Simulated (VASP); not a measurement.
A run of VASP 6.6.1:

File INCAR:

```
PREC     = Accurate       # precision mode
ENCUT    = 520            # plane-wave cutoff, eV
EDIFF    = 1E-6           # SCF threshold, eV
ISMEAR   = -1             # smearing method
SIGMA    = 0.02           # smearing width, eV
LREAL    = Auto         
LASPH    = True           # aspherical terms in the spheres
NELM     = 80             # most SCF steps
ALGO     = Normal         # electronic algorithm
ISIF     = 2              # what is computed and relaxed
LWAVE    = False          # write WAVECAR
LCHARG   = True           # write CHGCAR
GGA      = PE             # functional
LELF     = True           # ELF
LVHAR    = True         
NBANDS   = 54             # bands
```

KPOINTS

```
Automatic mesh
0
Gamma
  1 1 1
```

Contents of POSCAR:

```
CO
1.0
    7.1868070000      0.0000000000      0.0000000000
    0.0000000000      7.1868070000      0.0000000000
    0.0000000000      0.0000000000      7.1868070000
O C
8 8
Direct
    0.7749060188      0.0444564603      0.4209240627
    0.2392856800      0.7443500292      0.2149494205
    0.6013379794      0.2699112415      1.0793249353
    0.6126921177      0.5207597755      0.6421071277
    1.0096973524      0.1000165999      1.0737730956
   -0.0519284851      0.5668581332      0.3458281265
    0.3337504402     -0.0074720248      0.6248532902
    0.6221817283      0.7884308010      1.0303602142
    0.7073934224      0.0858656702      0.5534168373
    0.2775780677      0.8876681953      0.2805279173
    0.5073045652      0.3864163877      1.1138465246
    0.5010570063      0.5682356574      0.5435237095
    0.8915224800      0.1334250384      0.9668271320
   -0.0282322873      0.4142312434      0.3151329930
    0.3318719982      0.1222796160      0.7033999939
    0.4767624899      0.7605046302      0.9679263684
```

Potentials or basis: VASP PAW PBE potentials, release 64 (O, C).

The run is started by

```console
$ cat potpaw_PBE.64/O/POTCAR potpaw_PBE.64/C/POTCAR > POTCAR
$ mpirun -np 1 vasp_gam > vasp.out
```

Hardware: 1 thread of Intel(R) Xeon(R) Platinum 8559C (Emerald Rapids), with other jobs on the host.

Task: How long does it take, and how much memory?

Result: It took 32 s on 1 thread of Intel(R) Xeon(R) Platinum 8559C (Emerald Rapids), on a shared host, peak memory 0.34 GiB. Counts: scf iterations 17, k points 1.
